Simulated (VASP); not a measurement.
# InP (F-43m) in VASP: settings compared

Aim: see how the results for InP move with the level of theory and the settings. Levels: PBE, r2SCAN. Tasks: single point.

All numbers are computed with VASP 6.6.1; they aren't measurements. Logs are shortened: lines on timing, memory, paths and dates and some standing lists are left out, and cuts for length are marked.

## (1) The cell of the first run

It takes space group F-43m (No. 216, cubic). The conventional cell has a = 5.907 Å, b = 5.907 Å, c = 5.907 Å, α = 90.00°, β = 90.00°, γ = 90.00°. In (site symmetry -43m) has 4 P at 2.56 Å within 3.4 Å. P (site symmetry -43m) has 4 In at 2.56 Å within 3.4 Å.

## (2) Single point, PBE

The input, INCAR:

```
PREC = Accurate ; ENCUT = 500
EDIFF = 1E-6 ; ISMEAR = 0
SIGMA = 0.01 ; LREAL = F
LASPH = T ; NELM = 120
ALGO = Normal ; ISIF = 2
LWAVE = F ; LCHARG = F
GGA = PE ; NBANDS = 16
GGA_COMPAT = F
```

The input, KPOINTS:

```
Automatic mesh
0
Gamma
  8 8 8
```

The input, POSCAR:

```
InP
1.0
    0.0000000000      2.9537461080      2.9537461080
    2.9537461080      0.0000000000      2.9537461080
    2.9537461080      2.9537461080      0.0000000000
In P
1 1
Direct
    0.0000000000      0.0000000000      0.0000000000
    0.7500000005      0.7500000005      0.7500000005
```

Potentials or basis: VASP PAW PBE potentials, release 64 (In_d, P).

Launch:

```
$ cat potpaw_PBE.64/In_d/POTCAR potpaw_PBE.64/P/POTCAR > POTCAR
$ mpirun -np 1 vasp_std > vasp.out
```

OUTCAR:

```text
PREC = Accurate
   ENCUT = 500
   EDIFF = 1E-6
   ISMEAR = 0
   LREAL = F
   LASPH = T
   NELM = 120
   ISIF = 2
   GGA = PE

 ion  position               nearest neighbor table
   1  0.000  0.000  0.000-   2 2.56   2 2.56   2 2.56   2 2.56
   2  0.750  0.750  0.750-   1 2.56   1 2.56   1 2.56   1 2.56

  LATTYP: Found a face centered cubic cell.
 ALAT       =     5.9074922160

  Lattice vectors:

 A1 = (   0.0000000000,   2.9537461080,   2.9537461080)
 A2 = (   2.9537461080,   0.0000000000,   2.9537461080)
 A3 = (   2.9537461080,   2.9537461080,   0.0000000000)

Analysis of symmetry for initial positions (statically):
=====================================================================
 Subroutine PRICEL returns:
 Original cell was already a primitive cell.

 Routine SETGRP: Setting up the symmetry group for a
 face centered cubic supercell.

 Subroutine GETGRP returns: Found 24 space group operations
 (whereof 24 operations were pure point group operations)
 out of a pool of 48 trial point group operations.

The static configuration has the point symmetry T_d .

Analysis of symmetry for dynamics (positions and initial velocities):
=====================================================================
 Subroutine PRICEL returns:
 Original cell was already a primitive cell.

 Routine SETGRP: Setting up the symmetry group for a
 face centered cubic supercell.

 Subroutine GETGRP returns: Found 24 space group operations
 (whereof 24 operations were pure point group operations)
 out of a pool of 48 trial point group operations.

The dynamic configuration has the point symmetry T_d .

 Subroutine INISYM returns: Found 24 space group operations
 (whereof 24 operations are pure point group operations),
 and found     1 'primitive' translations

----------------------------------------------------------------------------------------

                                     Primitive cell

  volume of cell :      51.5406

  direct lattice vectors                    reciprocal lattice vectors
     0.000000000  2.953746108  2.953746108    -0.169276567  0.169276567  0.169276567
     2.953746108  0.000000000  2.953746108     0.169276567 -0.169276567  0.169276567
     2.953746108  2.953746108  0.000000000     0.169276567  0.169276567 -0.169276567

  length of vectors
     4.177227806  4.177227806  4.177227806     0.293195614  0.293195614  0.293195614

  position of ions in fractional coordinates (direct lattice)
     0.000000000  0.000000000  0.000000000
     0.750000001  0.750000001  0.750000001

  ion indices of the primitive-cell ions
   primitive index   ion index
                 1           1
                 2           2

----------------------------------------------------------------------------------------

 KPOINTS: Automatic mesh

Automatic generation of k-mesh.
 Grid dimensions read from file:
 generate k-points for:    8    8    8

 Generating k-lattice:

  Cartesian coordinates                     Fractional coordinates (reciprocal lattice)
    -0.021159571  0.021159571  0.021159571     0.125000000  0.000000000  0.000000000
     0.021159571 -0.021159571  0.021159571     0.000000000  0.125000000  0.000000000
     0.021159571  0.021159571 -0.021159571     0.000000000  0.000000000  0.125000000

  Length of vectors
     0.036649452  0.036649452  0.036649452

  Shift w.r.t. Gamma in fractional coordinates (k-lattice)
     0.000000000  0.000000000  0.000000000

 Subroutine IBZKPT returns following result:
 ===========================================

 Found     29 irreducible k-points:

 Following reciprocal coordinates:
            Coordinates               Weight
  0.000000  0.000000  0.000000      1.000000
  0.125000  0.000000  0.000000      8.000000
  0.250000  0.000000  0.000000      8.000000
  0.375000  0.000000  0.000000      8.000000
  0.500000  0.000000  0.000000      4.000000
  0.125000  0.125000  0.000000      6.000000
[... 16 lines left out ...]
  0.500000  0.250000  0.125000     48.000000
 -0.375000  0.250000  0.125000     24.000000
 [... further k-points ...]
   k-points           NKPTS =     29   k-points in BZ     NKDIM =     29   number of bands    NBANDS=     16
   number of dos      NEDOS =    301   number of ions     NIONS =      2
   total plane-waves  NPLWV =  27000
   dimension x,y,z NGX =    30 NGY =   30 NGZ =   30
   dimension x,y,z NGXF=    60 NGYF=   60 NGZF=   60
   ions per type =               1   1
   NGX,Y,Z   is equivalent  to a cutoff of  11.94, 11.94, 11.94 a.u.
   NGXF,Y,Z  is equivalent  to a cutoff of  23.88, 23.88, 23.88 a.u.
 SYSTEM =  unknown system
   PREC   = accura    normal or accurate (medium, high low for compatibility)
   ISTART =      0    job   : 0-new  1-cont  2-samecut
   ICHARG =      2    charge: 1-file 2-atom 10-const
   ISPIN  =      1    spin polarized calculation?
   LNONCOLLINEAR =      F non collinear calculations
   LSORBIT =      F    spin-orbit coupling
   LASPH  =      T    aspherical Exc in radial PAW
   ENCUT  =  500.0 eV  36.75 Ry    6.06 a.u.   7.62  7.62  7.62*2*pi/ulx,y,z
   NELM   =    120;   NELMIN=  2; NELMDL= -5     # of ELM steps
   EDIFF  = 0.1E-05   stopping-criterion for ELM
   LREAL  =      F    real-space projection
   EDIFFG = 0.1E-04   stopping-criterion for IOM
   NSW    =      0    number of steps for IOM
   IBRION =     -1    ionic relax: 0-MD 1-quasi-New 2-CG
   NFREE  =      0    steps in history (QN), initial steepest desc. (CG)
   ISIF   =      2    stress and relaxation
   ISYM   =      2    0-nonsym 1-usesym 2-fastsym
   POTIM  = 0.5000    time-step for ionic-motion
   TEBEG  =    0.0;   TEEND  =   0.0 temperature during run
   PSTRESS=    0.0 pullay stress
   NELECT =      18.0000    total number of electrons
   NUPDOWN=      -1.0000    fix difference up-down
   EMIN   =  10.00;   EMAX   =-10.00  energy-range for DOS
   EFERMI =   0.00;   METHOD = LEGACY
   ISMEAR =     0;   SIGMA  =   0.01  broadening in eV -4-tet -1-fermi 0-gaus
   EFERMI_NEDOS =   21; number of points for ismear=-14 and -15
   IALGO  =     38    algorithm
   IMIX   =      4    mixing-type and parameters
     AMIX     =   0.40;   BMIX     =  1.00
     AMIX_MAG =   1.60;   BMIX_MAG =  1.00
  volume/ion in A,a.u.               =      25.77       173.91
  Fermi-wavevector in a.u.,A,eV,Ry     =   1.152876  2.178619 18.083809  1.329123
  Thomas-Fermi vector in A             =   2.289524
   LORBIT       =      0    0 simple, 1 ext, 2 COOP (PROOUT), +10 PAW based schemes
   GGA     = PE    functional components
   LHFCALC =     F    Hartree Fock is set to
   AEXX    =    0.0000 exact exchange contribution
   IVDW    =     0    specifies the selected vdW correction
   LEPSILON=     F    determine dielectric tensor
   LRPA    =     F    only Hartree local field effects (RPA)
 non-spin polarized calculation
 Gauss-broadening in eV      SIGMA  =   0.01
  energy-cutoff  :      500.00
  volume of cell :       51.54
 maximum number of plane-waves:      1363
   NGX = 15   NGY = 15   NGZ = 15

 number of electron      17.9999996 magnetization

 Free energy of the ion-electron system (eV)
  ---------------------------------------------------
  ext. energy  EPLUGINS =         0.00000000
  ---------------------------------------------------
  free energy    TOTEN  =        -8.39939990 eV

  energy without entropy =       -8.39939990  energy(sigma->0) =       -8.39939990

 E-fermi :   4.9817     XC(G=0):  -9.1783

 val. band max:        4.9328369501   @ k =   0.0000   0.0000   0.0000
 cond. band min:       5.5154168449   @ k =   0.0000   0.0000   0.0000
 fundamental gap:      0.5825798948
 Fermi energy:         4.9816644468

 k-point     1 :       0.0000    0.0000    0.0000
  band No.  band energies     occupation
      1      -9.2080      2.00000
      2      -9.2080      2.00000
      3      -9.2080      2.00000
      4      -9.0675      2.00000
      5      -9.0675      2.00000
      6      -6.4246      2.00000
[... 8 lines left out ...]
     15      14.3445      0.00000
     16      14.3445      0.00000

 k-point     2 :       0.1250    0.0000    0.0000
  band No.  band energies     occupation
      1      -9.2250      2.00000
      2      -9.2011      2.00000
      3      -9.2011      2.00000
      4      -9.0674      2.00000
      5      -9.0674      2.00000
      6      -6.2529      2.00000
[... 8 lines left out ...]
     15      13.7212      0.00000
     16      14.1790      0.00000

 k-point     3 :       0.2500    0.0000    0.0000
  band No.  band energies     occupation
      1      -9.2643      2.00000
      2      -9.1864      2.00000
      3      -9.1864      2.00000
      4      -9.0650      2.00000
      5      -9.0650      2.00000
      6      -5.7738      2.00000
[... 8 lines left out ...]
     15      13.5001      0.00000
     16      14.0230      0.00000

 k-point     4 :       0.3750    0.0000    0.0000
  band No.  band energies     occupation
      1      -9.3013      2.00000
      2      -9.1754      2.00000
      3      -9.1754      2.00000
      4      -9.0588      2.00000
      5      -9.0588      2.00000
      6      -5.1365      2.00000
[... 8 lines left out ...]
     15      14.4077      0.00000
     16      14.4077      0.00000
[... 324 lines left out ...]
 k-point    22 :       0.3750    0.2500    0.1250
  band No.  band energies     occupation
      1      -9.2996      2.00000
      2      -9.1686      2.00000
      3      -9.1627      2.00000
      4      -9.0812      2.00000
      5      -9.0534      2.00000
      6      -5.3757      2.00000
[... 8 lines left out ...]
     15      15.0584      0.00000
     16      16.4660      0.00000

 k-point    23 :       0.5000    0.2500    0.1250
  band No.  band energies     occupation
      1      -9.3215      2.00000
      2      -9.1636      2.00000
      3      -9.1493      2.00000
      4      -9.0776      2.00000
      5      -9.0531      2.00000
      6      -4.7935      2.00000
[... 8 lines left out ...]
     15      15.6793      0.00000
     16      16.2684      0.00000

 k-point    24 :      -0.3750    0.2500    0.1250
  band No.  band energies     occupation
      1      -9.3295      2.00000
      2      -9.1631      2.00000
      3      -9.1447      2.00000
      4      -9.0722      2.00000
      5      -9.0554      2.00000
      6      -4.4734      2.00000
[... 8 lines left out ...]
     15      15.5775      0.00000
     16      16.1728      0.00000

 [... further k-points ...]

------------------------ aborting loop because EDIFF is reached ----------------------------------------

  FORCE on cell =-STRESS in cart. coord.  units (eV):
  Direction    XX          YY          ZZ          XY          YZ          ZX
  --------------------------------------------------------------------------------------
  -------------------------------------------------------------------------------------
  Total        0.5148805      0.5148805      0.5148805     -0.0000000      0.0000000     -0.0000000
  in kB       16.0054364     16.0054364     16.0054364     -0.0000000      0.0000000     -0.0000000
  external PRESSURE =      16.0054364 kB  Pullay stress =       0.0000000 kB

 VOLUME and BASIS-vectors are now :
 -----------------------------------------------------------------------------
  energy-cutoff  :      500.00
  volume of cell :       51.54
      direct lattice vectors                 reciprocal lattice vectors
     0.000000000  2.953746108  2.953746108    -0.169276567  0.169276567  0.169276567
     2.953746108  0.000000000  2.953746108     0.169276567 -0.169276567  0.169276567
     2.953746108  2.953746108  0.000000000     0.169276567  0.169276567 -0.169276567

 POSITION                                       TOTAL-FORCE (eV/Angst)
 -----------------------------------------------------------------------------------
      0.00000      0.00000      0.00000        -0.000000      0.000000     -0.000000
      4.43062      4.43062      4.43062         0.000000     -0.000000      0.000000
 -----------------------------------------------------------------------------------
    total drift:                               -0.000001     -0.000001     -0.000001

  FREE ENERGIE OF THE ION-ELECTRON SYSTEM (eV)
  ---------------------------------------------------
  free  energy   TOTEN  =        -8.3993999027 eV

  energy  without entropy=       -8.3993999027  energy(sigma->0) =       -8.39939990
```

Run time: 30 s. Hardware: 1 thread of Intel Xeon 8481C, shared host; peak memory 0.17 GiB.

What came out:

| Item | Value |
| --- | --- |
| Free energy | -8.3994 eV |
| Pressure | 1.6 GPa |
| Band gap on the k mesh | 0.58 eV |

Caveat: semilocal functionals underestimate gaps, and a narrow one can read as zero; spin-orbit coupling is left out, which moves the levels of the heavy elements.

## (3) Single point, PBE

The input, INCAR:

```
SYSTEM = InP
ALGO = Normal
EDIFF = 1E-6
ENCUT = 500
GGA = PE
GGA_COMPAT = .FALSE.
ISIF = 2
ISMEAR = -1
LASPH = .TRUE.
LCHARG = .TRUE.
LELF = .TRUE.
LREAL = Auto
LVHAR = .TRUE.
LWAVE = .FALSE.
NBANDS = 166
NELM = 120
PREC = Accurate
SIGMA = 0.01
```

The input, KPOINTS:

```
k-points
0
G
  1 1 1
  0 0 0
```

The input, POSCAR:

```
InP
1.0
   -5.9074922200      5.9074922200     -5.9074922200
    5.9074922200      5.9074922200      5.9074922200
    5.9074922200     -5.9074922200     -5.9074922200
In P
16 16
Direct
    0.0000000000      0.0000000000      0.0000000000
    0.0000000000      0.2500000000      0.7500000000
    0.0000000000      0.5000000000      0.5000000000
    0.0000000000      0.7500000000      0.2500000000
    0.2500000000      0.0000000000      0.7500000000
    0.2500000000      0.2500000000      0.5000000000
    0.2500000000      0.5000000000      0.2500000000
    0.2500000000      0.7500000000      0.0000000000
    0.5000000000      0.0000000000      0.5000000000
    0.5000000000      0.2500000000      0.2500000000
    0.5000000000      0.5000000000      0.0000000000
    0.5000000000      0.7500000000      0.7500000000
    0.7500000000      0.0000000000      0.2500000000
    0.7500000000      0.2500000000      0.0000000000
    0.7500000000      0.5000000000      0.7500000000
    0.7500000000      0.7500000000      0.5000000000
    0.0000000000      0.0000000000      0.7500000000
    0.0000000000      0.2500000000      0.5000000000
    0.0000000000      0.5000000000      0.2500000000
    0.0000000000      0.7500000000      0.0000000000
    0.2500000000      0.0000000000      0.5000000000
    0.2500000000      0.2500000000      0.2500000000
    0.2500000000      0.5000000000      0.0000000000
    0.2500000000      0.7500000000      0.7500000000
    0.5000000000      0.0000000000      0.2500000000
    0.5000000000      0.2500000000      0.0000000000
    0.5000000000      0.5000000000      0.7500000000
    0.5000000000      0.7500000000      0.5000000000
    0.7500000000      0.0000000000      0.0000000000
    0.7500000000      0.2500000000      0.7500000000
    0.7500000000      0.5000000000      0.5000000000
    0.7500000000      0.7500000000      0.2500000000
```

Potentials or basis: VASP PAW PBE potentials, release 64 (In_d, P).

Launch:

```
$ cat potpaw_PBE.64/In_d/POTCAR potpaw_PBE.64/P/POTCAR > POTCAR
$ mpirun -np 1 vasp_gam > vasp.out
```

Run time: 7 min. Hardware: 1 thread of Intel Xeon 8481C, shared host; peak memory 0.92 GiB.

Results (log left out):

```yaml
Free_energy: -131.4276 eV
Pressure: 1.7 GPa
```

Levels at points of the mesh, in eV from the Fermi level:
```csv
k point,band 140,band 141,band 142,band 143,band 144,band 145,band 146,band 147,band 148,band 149
"(0.00, 0.00, 0.00)",-1.30,-1.30,-0.30,-0.30,-0.30,0.26,1.46,1.46,1.46,1.93
```

Caveat: the k points lie up to 0.75 Å⁻¹ apart; spin-orbit coupling is left out, which moves the levels of the heavy elements.

## (4) Single point, r2SCAN

The input, POSCAR:

```
InP
1.0
    0.0000000000      2.9537461080      2.9537461080
    2.9537461080      0.0000000000      2.9537461080
    2.9537461080      2.9537461080      0.0000000000
In P
1 1
Direct
    0.0000000000      0.0000000000      0.0000000000
    0.7500000005      0.7500000005      0.7500000005
```

The input, INCAR.step1:

```
PREC = Accurate ; ENCUT = 550
ISMEAR = -1 ; SIGMA = 0.01
LREAL = F ; LASPH = T
NELM = 120 ; NBANDS = 16
GGA = PE ; ALGO = Normal
EDIFF = 1E-5 ; LWAVE = T
LCHARG = F ; GGA_COMPAT = F
```

The input, INCAR.step2:

```
PREC = Accurate ; ENCUT = 550
EDIFF = 1E-6 ; ISMEAR = -1
SIGMA = 0.01 ; LREAL = F
LASPH = T ; NELM = 120
ALGO = Normal ; ISIF = 2
LWAVE = F ; LCHARG = T
METAGGA = R2SCAN ; LMIXTAU = T
LELF = T ; LVHAR = T
NBANDS = 16 ; ISTART = 1
GGA_COMPAT = F
```

The input, KPOINTS:

```
regular mesh
0
Gamma
  8 8 8
```

Launch:

```
$ cat potpaw_PBE.64/In_d/POTCAR potpaw_PBE.64/P/POTCAR > POTCAR
$ cp INCAR.step1 INCAR
$ mpirun -np 1 vasp_std > vasp.out
$ cp INCAR.step2 INCAR
$ mpirun -np 1 vasp_std > vasp.out
```

Wall time 56 s (1 thread of Intel Xeon 8481C, shared host); peak memory 0.2 GiB.

The run converged. Its results:

```yaml
Free_energy: -32.2977 eV
Pressure: -0.1 GPa
Band_gap_on_the_k_mesh: 1.03 eV
```

Levels at points of the mesh, in eV from the valence-band top:
| k point | band 7 | band 8 | band 9 | band 10 | band 11 | band 12 |
| --- | --- | --- | --- | --- | --- | --- |
| (0.00, 0.00, 0.00) | 0.00 | 0.00 | 0.00 | 1.03 | 4.44 | 4.44 |
| (0.50, 0.00, 0.00) | -5.75 | -0.97 | -0.97 | 1.80 | 5.16 | 5.16 |
| (0.50, 0.50, 0.00) | -5.77 | -2.33 | -2.33 | 2.04 | 2.55 | 9.73 |

Caveat: the PAW data sets were made with another functional, which shifts forces and pressure a little; spin-orbit coupling is left out, which moves the levels of the heavy elements.

## (5) Overview

| level | cell | k mesh | cutoff (eV) | smearing | gap on the mesh (eV) | pressure (GPa) |
| --- | --- | --- | --- | --- | --- | --- |
| PBE | a = 4.177 Å, angles 60.0°, 2 atoms, atomic positions A | 8 × 8 × 8 | 500 | gaussian 0.01 eV | 0.58 | 1.6 |
| PBE | a = 10.232 Å, angles 109.5°, 32 atoms, atomic positions B | 1 × 1 × 1 | 500 | fermi-dirac 0.01 eV | - | 1.7 |
| r2SCAN | a = 4.177 Å, angles 60.0°, 2 atoms, atomic positions A | 8 × 8 × 8 | 550 | fermi-dirac 0.01 eV | 1.03 | -0.1 |

Alike in all rows: task single point; potentials or basis VASP PAW PBE potentials, release 64 (In_d, P); no spin polarisation.

Caveats: some runs use coarse meshes; spin-orbit coupling is left out, which moves the levels of the heavy elements; semilocal functionals underestimate gaps, and a narrow one can read as zero (at least some runs); the PAW data sets were made with another functional, which shifts forces and pressure a little (at least some runs).

Absolute energies hang on the potentials; compare differences alone.
